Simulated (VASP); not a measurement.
Input of a VASP 6.6.1 run:

File INCAR:

```
SYSTEM = Al
ALGO = Normal
EDIFF = 1E-6
ENCUT = 500
GGA = PS
GGA_COMPAT = .False.
ISIF = 2
ISMEAR = 0
LASPH = .True.
LCHARG = .False.
LREAL = .False.
LWAVE = .False.
NBANDS = 8
NELM = 120
PREC = Accurate
SIGMA = 0.1
```

File KPOINTS:

```
k-points
0
Gamma
  8 8 8
  0 0 0
```

POSCAR

```
Al
1.0
   -1.6070005753      1.6070005753      1.6070005753
    1.6070005753     -1.6070005753      1.6070005753
    1.6070005753      1.6070005753     -1.6070005753
Al
1
Direct
    0.0000000000      0.0000000000      0.0000000000
```

Potentials or basis: VASP PAW PBE potentials, release 64 (Al).

Launch:

```bash
$ cat potpaw_PBE.64/Al/POTCAR > POTCAR
$ mpirun -np 1 vasp_std > vasp.out
```

(1) What does it give for the pressure?

(2) What does it give for the band gap on the k mesh?

## Answers

(1) 0.4 GPa.

(2) zero (an odd number of electrons rules out a gap without spin polarisation).

Caveat: the PAW data sets were made with another functional, which shifts forces and pressure a little.

Timing: the PBEsol single point behind this took 3.8 s of wall time on one MPI rank of Intel Xeon (Emerald Rapids). The host was shared with other jobs, which can slow a run.
